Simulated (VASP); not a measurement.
# B4PdRu2 (P4/mmm) in VASP: a series of runs

B4PdRu2 is run at these levels: PBE; tasks: single point, relaxation of cell and atoms.

Program: VASP 6.6.1. These are calculated values, not measurements. Logs are shortened: lines on timing, memory, paths and dates and some standing lists are left out, and cuts for length are marked.

## (1) The cell of the first run

It takes space group P4/mmm (No. 123, tetragonal). Conventional cell: a = 3.912 Å, b = 3.912 Å, c = 7.293 Å, α = 90.00°, β = 90.00°, γ = 90.00°. Within 2.1 Å of B (site symmetry m2m) lie 3 B at 1.56 to 1.66 Å. Within 3.2 Å of Ru (site symmetry 4mm) lie 1 Ru at 2.43 Å and 8 B at 2.43 Å and 1 Pd at 2.43 Å. Within 3.2 Å of Pd (site symmetry 4/mmm) lie 2 Ru at 2.43 Å.

The cell was generated, and may not be a known phase.

## (2) Single point, PBE

The input, INCAR:

```
SYSTEM = B4PdRu2
PREC     = Accurate       ! precision mode
ENCUT    = 500            ! plane-wave cutoff, eV
EDIFF    = 1E-6           ! SCF threshold, eV
ISMEAR   = 0              ! smearing method
SIGMA    = 0.2            ! smearing width, eV
LREAL    = .FALSE.        ! projectors in reciprocal space
LASPH    = .TRUE.         ! aspherical terms in the spheres
NELM     = 120            ! most SCF steps
ALGO     = Normal         ! electronic algorithm
ISIF     = 2              ! what is computed and relaxed
LWAVE    = .FALSE.        ! write WAVECAR
LCHARG   = .FALSE.        ! write CHGCAR
GGA      = PE             ! functional
NBANDS   = 34             ! bands
GGA_COMPAT= .FALSE.
```

The input, KPOINTS:

```
Automatic mesh
0
G
  4 4 3
  0 0 0
```

The input, POSCAR:

```
B4PdRu2
1.0
    3.9116450739      0.0000000000      0.0000000000
    0.0000000000      3.9116450739      0.0000000000
    0.0000000000      0.0000000000      7.2932659265
B Ru Pd
4 2 1
Direct
    0.3000953877      0.0000000000      0.5000000000
    0.6999046123      0.0000000000      0.5000000000
    0.0000000000      0.3000953877      0.5000000000
    0.0000000000      0.6999046123      0.5000000000
    0.5000000000      0.5000000000      0.3336788730
    0.5000000000      0.5000000000      0.6663211270
    0.5000000000      0.5000000000      0.0000000000
```

Potentials or basis: VASP PAW PBE potentials, release 64 (B, Ru_pv, Pd).

The run is started by

```sh
cat potpaw_PBE.64/B/POTCAR potpaw_PBE.64/Ru_pv/POTCAR potpaw_PBE.64/Pd/POTCAR > POTCAR
mpirun -np 1 vasp_std > vasp.out
```

OUTCAR:

```text
SYSTEM = B4PdRu2
   PREC = Accurate
   ENCUT = 500
   EDIFF = 1E-6
   ISMEAR = 0
   LREAL = .FALSE.
   LASPH = .TRUE.
   NELM = 120
   ISIF = 2
   GGA = PE

 ion  position               nearest neighbor table
   1  0.300  0.000  0.500-   2 1.56   3 1.66   4 1.66   5 2.43   6 2.43   5 2.43   6 2.43
   2  0.700  0.000  0.500-   1 1.56   3 1.66   4 1.66   5 2.43   6 2.43   5 2.43   6 2.43
   3  0.000  0.300  0.500-   4 1.56   2 1.66   1 1.66   5 2.43   6 2.43   5 2.43   6 2.43
   4  0.000  0.700  0.500-   3 1.56   2 1.66   1 1.66   5 2.43   6 2.43   5 2.43   6 2.43
   5  0.500  0.500  0.334-   6 2.43   2 2.43   3 2.43   4 2.43   1 2.43   1 2.43   2 2.43   3 2.43
                             4 2.43   7 2.43
   6  0.500  0.500  0.666-   5 2.43   2 2.43   3 2.43   4 2.43   1 2.43   1 2.43   2 2.43   3 2.43
                             4 2.43   7 2.43
   7  0.500  0.500  0.000-   5 2.43   6 2.43

  LATTYP: Found a simple tetragonal cell.
 ALAT       =     3.9116450739
 C/A-ratio  =     1.8645009424

  Lattice vectors:

 A1 = (   3.9116450739,   0.0000000000,   0.0000000000)
 A2 = (   0.0000000000,   3.9116450739,   0.0000000000)
 A3 = (   0.0000000000,   0.0000000000,   7.2932659265)

Analysis of symmetry for initial positions (statically):
=====================================================================
 Subroutine PRICEL returns:
 Original cell was already a primitive cell.

 Routine SETGRP: Setting up the symmetry group for a
 simple tetragonal supercell.

 Subroutine GETGRP returns: Found 16 space group operations
 (whereof 16 operations were pure point group operations)
 out of a pool of 16 trial point group operations.

The static configuration has the point symmetry D_4h.

Analysis of symmetry for dynamics (positions and initial velocities):
=====================================================================
 Subroutine PRICEL returns:
 Original cell was already a primitive cell.

 Routine SETGRP: Setting up the symmetry group for a
 simple tetragonal supercell.

 Subroutine GETGRP returns: Found 16 space group operations
 (whereof 16 operations were pure point group operations)
 out of a pool of 16 trial point group operations.

The dynamic configuration has the point symmetry D_4h.

 Subroutine INISYM returns: Found 16 space group operations
 (whereof 16 operations are pure point group operations),
 and found     1 'primitive' translations

----------------------------------------------------------------------------------------

                                     Primitive cell

  volume of cell :     111.5940

  direct lattice vectors                    reciprocal lattice vectors
     3.911645074  0.000000000  0.000000000     0.255646916  0.000000000  0.000000000
     0.000000000  3.911645074  0.000000000     0.000000000  0.255646916  0.000000000
     0.000000000  0.000000000  7.293265927     0.000000000  0.000000000  0.137112785

  length of vectors
     3.911645074  3.911645074  7.293265927     0.255646916  0.255646916  0.137112785

  position of ions in fractional coordinates (direct lattice)
     0.300095388  0.000000000  0.500000000
     0.699904612  0.000000000  0.500000000
     0.000000000  0.300095388  0.500000000
     0.000000000  0.699904612  0.500000000
     0.500000000  0.500000000  0.333678873
     0.500000000  0.500000000  0.666321127
     0.500000000  0.500000000  0.000000000

  ion indices of the primitive-cell ions
   primitive index   ion index
                 1           1
                 2           2
                 3           3
                 4           4
                 5           5
                 6           6
                 7           7

----------------------------------------------------------------------------------------

 KPOINTS: Automatic mesh

Automatic generation of k-mesh.
 Grid dimensions read from file:
 generate k-points for:    4    4    3

 Generating k-lattice:

  Cartesian coordinates                     Fractional coordinates (reciprocal lattice)
     0.063911729  0.000000000  0.000000000     0.250000000  0.000000000  0.000000000
     0.000000000  0.063911729  0.000000000     0.000000000  0.250000000  0.000000000
     0.000000000  0.000000000  0.045704262     0.000000000  0.000000000  0.333333333

  Length of vectors
     0.063911729  0.063911729  0.045704262

  Shift w.r.t. Gamma in fractional coordinates (k-lattice)
     0.000000000  0.000000000  0.000000000

 Subroutine IBZKPT returns following result:
 ===========================================

 Found     12 irreducible k-points:

 Following reciprocal coordinates:
            Coordinates               Weight
  0.000000  0.000000  0.000000      1.000000
  0.250000  0.000000  0.000000      4.000000
  0.500000  0.000000  0.000000      2.000000
  0.250000  0.250000  0.000000      4.000000
  0.500000  0.250000  0.000000      4.000000
  0.500000  0.500000  0.000000      1.000000
  0.000000  0.000000  0.333333      2.000000
  0.250000  0.000000  0.333333      8.000000
  0.500000  0.000000  0.333333      4.000000
  0.250000  0.250000  0.333333      8.000000
  0.500000  0.250000  0.333333      8.000000
  0.500000  0.500000  0.333333      2.000000
   k-points           NKPTS =     12   k-points in BZ     NKDIM =     12   number of bands    NBANDS=     34
   number of dos      NEDOS =    301   number of ions     NIONS =      7
   total plane-waves  NPLWV =  48600
   dimension x,y,z NGX =    30 NGY =   30 NGZ =   54
   dimension x,y,z NGXF=    60 NGYF=   60 NGZF=  108
   ions per type =               4   2   1
   NGX,Y,Z   is equivalent  to a cutoff of  12.75, 12.75, 12.31 a.u.
   NGXF,Y,Z  is equivalent  to a cutoff of  25.50, 25.50, 24.62 a.u.
 SYSTEM =  B4PdRu2
   PREC   = accura    normal or accurate (medium, high low for compatibility)
   ISTART =      0    job   : 0-new  1-cont  2-samecut
   ICHARG =      2    charge: 1-file 2-atom 10-const
   ISPIN  =      1    spin polarized calculation?
   LNONCOLLINEAR =      F non collinear calculations
   LSORBIT =      F    spin-orbit coupling
   LASPH  =      T    aspherical Exc in radial PAW
   ENCUT  =  500.0 eV  36.75 Ry    6.06 a.u.   7.13  7.13 13.30*2*pi/ulx,y,z
   NELM   =    120;   NELMIN=  2; NELMDL= -5     # of ELM steps
   EDIFF  = 0.1E-05   stopping-criterion for ELM
   LREAL  =      F    real-space projection
   EDIFFG = 0.1E-04   stopping-criterion for IOM
   NSW    =      0    number of steps for IOM
   IBRION =     -1    ionic relax: 0-MD 1-quasi-New 2-CG
   NFREE  =      0    steps in history (QN), initial steepest desc. (CG)
   ISIF   =      2    stress and relaxation
   ISYM   =      2    0-nonsym 1-usesym 2-fastsym
   POTIM  = 0.5000    time-step for ionic-motion
   TEBEG  =    0.0;   TEEND  =   0.0 temperature during run
   PSTRESS=    0.0 pullay stress
   NELECT =      50.0000    total number of electrons
   NUPDOWN=      -1.0000    fix difference up-down
   EMIN   =  10.00;   EMAX   =-10.00  energy-range for DOS
   EFERMI =   0.00;   METHOD = LEGACY
   ISMEAR =     0;   SIGMA  =   0.20  broadening in eV -4-tet -1-fermi 0-gaus
   EFERMI_NEDOS =   21; number of points for ismear=-14 and -15
   IALGO  =     38    algorithm
   IMIX   =      4    mixing-type and parameters
     AMIX     =   0.40;   BMIX     =  1.00
     AMIX_MAG =   1.60;   BMIX_MAG =  1.00
  volume/ion in A,a.u.               =      15.94       107.58
  Fermi-wavevector in a.u.,A,eV,Ry     =   1.252712  2.367282 21.351446  1.569287
  Thomas-Fermi vector in A             =   2.386599
   LORBIT       =      0    0 simple, 1 ext, 2 COOP (PROOUT), +10 PAW based schemes
   GGA     = PE    functional components
   LHFCALC =     F    Hartree Fock is set to
   AEXX    =    0.0000 exact exchange contribution
   IVDW    =     0    specifies the selected vdW correction
   LEPSILON=     F    determine dielectric tensor
   LRPA    =     F    only Hartree local field effects (RPA)
 non-spin polarized calculation
 Gauss-broadening in eV      SIGMA  =   0.20
  energy-cutoff  :      500.00
  volume of cell :      111.59
 maximum number of plane-waves:      2850
 NGX is ok and might be reduce to    30

 number of electron      50.0000000 magnetization

 Free energy of the ion-electron system (eV)
  ---------------------------------------------------
  ext. energy  EPLUGINS =         0.00000000
  ---------------------------------------------------
  free energy    TOTEN  =       -42.90458642 eV

  energy without entropy =      -42.75910364  energy(sigma->0) =      -42.83184503

 E-fermi :   4.4154     XC(G=0):  -9.9327

 val. band max:        4.3808239894   @ k =   0.2500   0.2500   0.0000
 cond. band min:       4.4516129686   @ k =   0.5000   0.0000   0.3333
 fundamental gap:      0.0707889792
 Fermi energy:         4.4154113312

 k-point     1 :       0.0000    0.0000    0.0000
  band No.  band energies     occupation
      1     -38.8391      2.00000
      2     -38.6151      2.00000
      3     -38.6151      2.00000
      4     -38.5259      2.00000
      5     -38.5259      2.00000
      6     -38.1176      2.00000
[... 26 lines left out ...]
     33       9.9781      0.00000
     34      11.1103      0.00000

 k-point     2 :       0.2500    0.0000    0.0000
  band No.  band energies     occupation
      1     -38.8387      2.00000
      2     -38.6200      2.00000
      3     -38.6148      2.00000
      4     -38.5302      2.00000
      5     -38.5256      2.00000
      6     -38.1173      2.00000
[... 26 lines left out ...]
     33       9.4157      0.00000
     34      10.5514      0.00000
[... 331 lines left out ...]
     33       8.4433      0.00000
     34      11.1361      0.00000

 k-point    12 :       0.5000    0.5000    0.3333
  band No.  band energies     occupation
      1     -38.8303      2.00000
      2     -38.6243      2.00000
      3     -38.6243      2.00000
      4     -38.5336      2.00000
      5     -38.5336      2.00000
      6     -38.1242      2.00000
[... 26 lines left out ...]
     33       9.3353      0.00000
     34       9.3353      0.00000

------------------------ aborting loop because EDIFF is reached ----------------------------------------

  FORCE on cell =-STRESS in cart. coord.  units (eV):
  Direction    XX          YY          ZZ          XY          YZ          ZX
  --------------------------------------------------------------------------------------
  -------------------------------------------------------------------------------------
  Total        0.0257698      0.0257698     -0.0112378      0.0000000     -0.0000000     -0.0000000
  in kB        0.3699817      0.3699817     -0.1613439      0.0000000     -0.0000000     -0.0000000
  external PRESSURE =       0.1928732 kB  Pullay stress =       0.0000000 kB

 VOLUME and BASIS-vectors are now :
 -----------------------------------------------------------------------------
  energy-cutoff  :      500.00
  volume of cell :      111.59
      direct lattice vectors                 reciprocal lattice vectors
     3.911645074  0.000000000  0.000000000     0.255646916  0.000000000  0.000000000
     0.000000000  3.911645074  0.000000000     0.000000000  0.255646916  0.000000000
     0.000000000  0.000000000  7.293265927     0.000000000  0.000000000  0.137112785

 POSITION                                       TOTAL-FORCE (eV/Angst)
 -----------------------------------------------------------------------------------
      1.17387      0.00000      3.64663        -0.008832      0.000000     -0.000000
      2.73778      0.00000      3.64663         0.008832      0.000000     -0.000000
      0.00000      1.17387      3.64663         0.000000     -0.008832     -0.000000
      0.00000      2.73778      3.64663        -0.000000      0.008832     -0.000000
      1.95582      1.95582      2.43361        -0.000000      0.000000     -0.064799
      1.95582      1.95582      4.85966        -0.000000      0.000000      0.064799
      1.95582      1.95582      0.00000        -0.000000      0.000000     -0.000000
 -----------------------------------------------------------------------------------
    total drift:                                0.000000      0.000000     -0.000000

  FREE ENERGIE OF THE ION-ELECTRON SYSTEM (eV)
  ---------------------------------------------------
  free  energy   TOTEN  =       -42.9045864204 eV

  energy  without entropy=      -42.7591036382  energy(sigma->0) =      -42.83184503
```

It took 69 s on 1 thread of Intel Xeon (Emerald Rapids), shared host; peak memory 0.22 GiB.

Results:

| Item | Value |
| --- | --- |
| Free energy | -42.9046 eV |
| Pressure | 0.0 GPa |
| Largest force | 0.065 eV/Å |
| Band gap on the k mesh | zero (bands 25 and 26 overlap by 0.74 eV) |

Forces in eV/Å, atoms in the order of the input:
```
B   -0.009  0.000  0.000
B    0.009  0.000  0.000
B    0.000 -0.009  0.000
B    0.000  0.009  0.000
Ru   0.000  0.000 -0.065
Ru   0.000  0.000  0.065
Pd   0.000  0.000  0.000
```

Caveat: the k points lie up to 0.40 Å⁻¹ apart, too coarse for converged energies and pressures of a metal.

## (3) Relaxation of cell and atoms, PBE

This run uses another cell than the first one, of 10.70 Å³/atom.

The input, INCAR:

```
SYSTEM = B4PdRu2
  PREC = Accurate
  ENCUT = 500
  EDIFF = 1E-7
  ISMEAR = 0
  SIGMA = 0.2
  LREAL = .False.
  LASPH = .True.
  NELM = 120
  ALGO = Normal
  ISIF = 3
  LWAVE = .False.
  LCHARG = .False.
  GGA = PE
  IBRION = 2
  NSW = 36
  EDIFFG = -0.08
  GGA_COMPAT = .False.
  NELMIN = 4
```

The input, KPOINTS:

```
Automatic mesh
0
Gamma
  4 4 3
  0 0 0
```

The input, POSCAR:

```
B4PdRu2
1.0
    3.7710589900      0.0000000000      0.0000000000
    0.0000000000      3.7710589900      0.0000000000
    0.0000000000      0.0000000000      5.2684722200
B Ru Pd
4 2 1
Direct
    0.5000000000      0.5000000000      0.3459255900
    0.5000000000      0.5000000000      0.6540744100
    0.0000000000      0.0000000000      0.2512518700
    0.0000000000      0.0000000000      0.7487481300
    0.0000000000      0.0000000000      0.5000000000
    0.0000000000      0.0000000000      0.0000000000
    0.5000000000      0.5000000000      0.0000000000
```

Potentials or basis: VASP PAW PBE potentials, release 64 (B, Ru_pv, Pd).

The run is started by

```sh
cat potpaw_PBE.64/B/POTCAR potpaw_PBE.64/Ru_pv/POTCAR potpaw_PBE.64/Pd/POTCAR > POTCAR
mpirun -np 1 vasp_std > vasp.out
```

Run time: 9.4 min. Hardware: 1 thread of Intel Xeon 8481C, shared host; peak memory 0.2 GiB.

Results (log left out):

| Quantity | Value |
| --- | --- |
| Free energy | -40.2620 eV |
| Relaxed volume | 12.79 Å³/atom |
| Relaxed cell | a = 3.357 Å, b = 3.357 Å, c = 7.946 Å, α = 90.00°, β = 90.00°, γ = 90.00° |
| Space group after relaxing (to 0.1 Å) | P4/mmm (No. 123) |
| Pressure after relaxing | 0.1 GPa |
| Largest force after relaxing | 0.052 eV/Å |
| Band gap on the k mesh | zero (bands 25 and 26 overlap by 0.42 eV) |

Forces in eV/Å, atoms in the order of the input:
```
B    0.000  0.000  0.043
B    0.000  0.000 -0.043
B    0.000  0.000  0.052
B    0.000  0.000 -0.052
Ru   0.000  0.000  0.000
Ru   0.000  0.000  0.000
Pd   0.000  0.000  0.000
```

Stress tensor (GPa, compression positive):
```
-0.19  0.00  0.00
 0.00 -0.19  0.00
 0.00  0.00  0.64
```

Final structure:
```
CELL_PARAMETERS angstrom
3.35678 0.00000 0.00000
0.00000 3.35678 0.00000
0.00000 0.00000 7.94606
ATOMIC_POSITIONS crystal
B 0.50000 0.50000 0.39356
B 0.50000 0.50000 0.60644
B 0.00000 0.00000 0.25133
B 0.00000 0.00000 0.74867
Ru 0.00000 0.00000 0.50000
Ru 0.00000 0.00000 0.00000
Pd 0.50000 0.50000 0.00000
```

Levels at points of the mesh, in eV from the Fermi level:
```
           k point  band 21  band 22  band 23  band 24  band 25  band 26  band 27  band 28  band 29  band 30
(0.00, 0.00, 0.00)    -1.23    -0.73    -0.73    -0.23    -0.23     0.90     1.26     2.29     3.41     3.44
(0.50, 0.00, 0.00)    -2.54    -2.09    -2.01    -1.40    -0.19     0.45     0.48     1.06     1.59     2.66
(0.50, 0.50, 0.00)    -2.30    -0.35    -0.16     0.06     0.06     0.42     0.42     1.02     1.42     1.80
```

Caveat: the k points lie up to 0.47 Å⁻¹ apart in the final cell; the volume moved by over 15 % at a fixed basis, so the end points are rough; the relaxation stopped at a loose force limit of 0.08 eV/Å, so its end isn't a converged minimum.

The gap in the log of VASP goes by the Fermi energy; the results here count the filled bands.